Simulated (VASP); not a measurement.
Input of a VASP 6.6.1 run:

File INCAR:

```
PREC     = Accurate       # precision mode
ENCUT    = 520            # plane-wave cutoff, eV
EDIFF    = 1E-7           # SCF threshold, eV
ISMEAR   = 0              # smearing method
SIGMA    = 0.01           # smearing width, eV
LREAL    = F              # projectors in reciprocal space
LASPH    = T              # aspherical terms in the spheres
NELM     = 120            # most SCF steps
ALGO     = Normal         # electronic algorithm
ISIF     = 2              # what is computed and relaxed
LWAVE    = F              # write WAVECAR
LCHARG   = F              # write CHGCAR
GGA      = PE             # functional
IBRION   = 2              # ionic algorithm
NSW      = 100            # ionic steps
EDIFFG   = -0.03          # ionic threshold
GGA_COMPAT= F            
NELMIN   = 4
```

The input KPOINTS:

```
Automatic mesh
0
Gamma
  1 1 1
  0.25 0.25 0.25
```

File POSCAR:

```
Ga2O3
1.0
    0.0000000000      9.2496621800      0.0000000000
   -1.3977182400      0.0000000000      5.7085775500
    6.2279771500     -1.5416103600      0.0067278600
Ga O
12 18
Direct
    0.1138363533      0.6858077300      0.6830181200
    0.2194969800      0.3141922700      0.3169818800
    0.3033638267      0.2052623200      0.8201829700
    0.0299695067      0.7947376800      0.1798170300
    0.4471696867      0.6858077300      0.6830181200
    0.5528303133      0.3141922700      0.3169818800
    0.6366971600      0.2052623200      0.8201829700
    0.3633028400      0.7947376800      0.1798170300
    0.7805030200      0.6858077300      0.6830181200
    0.8861636467      0.3141922700      0.3169818800
    0.9700304933      0.2052623200      0.8201829700
    0.6966361733      0.7947376800      0.1798170300
    0.1680000267      0.7433109700      0.0080001600
    0.1653333067      0.2566890300      0.9919998400
    0.2754358967      0.4356700600      0.6526153800
    0.0578974367      0.5643299400      0.3473846200
    0.0544983700      0.1091575800      0.3269902200
    0.2788349633      0.8908424200      0.6730097800
    0.5013333600      0.7433109700      0.0080001600
    0.4986666400      0.2566890300      0.9919998400
    0.6087692300      0.4356700600      0.6526153800
    0.3912307700      0.5643299400      0.3473846200
    0.3878317033      0.1091575800      0.3269902200
    0.6121682967      0.8908424200      0.6730097800
    0.8346666933      0.7433109700      0.0080001600
    0.8319999733      0.2566890300      0.9919998400
    0.9421025633      0.4356700600      0.6526153800
    0.7245641033      0.5643299400      0.3473846200
    0.7211650367      0.1091575800      0.3269902200
    0.9455016300      0.8908424200      0.6730097800
```

Potentials or basis: VASP PAW PBE potentials, release 64 (Ga_d, O).

Run with:

```bash
$ cat potpaw_PBE.64/Ga_d/POTCAR potpaw_PBE.64/O/POTCAR > POTCAR
$ mpirun -np 1 vasp_std > vasp.out
```

Predict the energy gained by relaxing.

0.0 meV/atom.

Final structure:
```
Ga O
1.0
     0.00000    9.24966    0.00000
    -1.39772    0.00000    5.70858
     6.22798   -1.54161    0.00673
Ga O
12 18
Direct
  0.11384 0.68585 0.68321
  0.21949 0.31415 0.31679
  0.30339 0.20542 0.82017
  0.02994 0.79458 0.17983
  0.44717 0.68585 0.68321
  0.55283 0.31415 0.31679
  0.63672 0.20542 0.82017
  0.36328 0.79458 0.17983
  0.78051 0.68585 0.68321
  0.88616 0.31415 0.31679
  0.97006 0.20542 0.82017
  0.69661 0.79458 0.17983
  0.16797 0.74325 0.00792
  0.16537 0.25675 0.99208
  0.27551 0.43585 0.65288
  0.05782 0.56415 0.34712
  0.05455 0.10937 0.32724
  0.27878 0.89063 0.67276
  0.50130 0.74325 0.00792
  0.49870 0.25675 0.99208
  0.60884 0.43585 0.65288
  0.39116 0.56415 0.34712
  0.38788 0.10937 0.32724
  0.61212 0.89063 0.67276
  0.83463 0.74325 0.00792
  0.83203 0.25675 0.99208
  0.94218 0.43585 0.65288
  0.72449 0.56415 0.34712
  0.72122 0.10937 0.32724
  0.94545 0.89063 0.67276
```

Caveat: the k points lie up to 1.10 Å⁻¹ apart, too coarse for converged energies, forces and pressures.

Run time: the PBE relaxation behind this (30 atoms in its input) needed 7.6 min of wall time on one MPI rank of Intel Xeon 8259CL. The host was shared with other jobs, which can slow a run.
